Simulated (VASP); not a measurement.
A run of VASP 6.6.1 is set up as follows.

File INCAR:

```
ALGO = Normal
EDIFF = 1E-7
EDIFFG = -0.002
ENCUT = 600
GGA = PS
GGA_COMPAT = F
IBRION = 2
ISIF = 3
ISMEAR = -1
LASPH = T
LCHARG = F
LREAL = F
LWAVE = F
NELM = 120
NELMIN = 4
NSW = 100
PREC = Accurate
SIGMA = 0.05
```

The input KPOINTS:

```
k-points
0
Gamma
  14 14 12
```

The input POSCAR:

```
TaN
1.0
    2.9380000000      0.0000000000      0.0000000000
   -1.4690000000      2.5443826363      0.0000000000
    0.0000000000      0.0000000000      2.8830000000
Ta N
1 1
Direct
    0.0000000000      0.0000000000      0.5000000000
    0.6666666667      0.3333333333      0.0000000000
```

Potentials or basis: VASP PAW PBE potentials, release 64 (Ta_pv, N).

Command:

```console
$ cat potpaw_PBE.64/Ta_pv/POTCAR potpaw_PBE.64/N/POTCAR > POTCAR
$ mpirun -np 1 vasp_std > vasp.out
```

**Question.** Predict the band gap on the k mesh.

**Answer.** Zero (bands 8 and 9 overlap by 0.32 eV).

**Question.** Predict the relaxed cell.

**Answer.** a = 2.926 Å, b = 2.926 Å, c = 2.873 Å, α = 90.00°, β = 90.00°, γ = 120.00°.

Final structure:
```
Ta N
1.0
     2.92571    0.00000    0.00000
    -1.46285    2.53373    0.00000
     0.00000    0.00000    2.87304
Ta N
1 1
Direct
  0.00000 0.00000 0.50000
  0.66667 0.33333 0.00000
```

Caveat: spin-orbit coupling is left out, which moves the levels of the heavy elements.

Timing: the PBEsol cell relaxation behind this (2 atoms in its input) took 4.1 min (wall time) on one MPI rank of Intel Xeon 8259CL. The host was shared, so the time is rough.
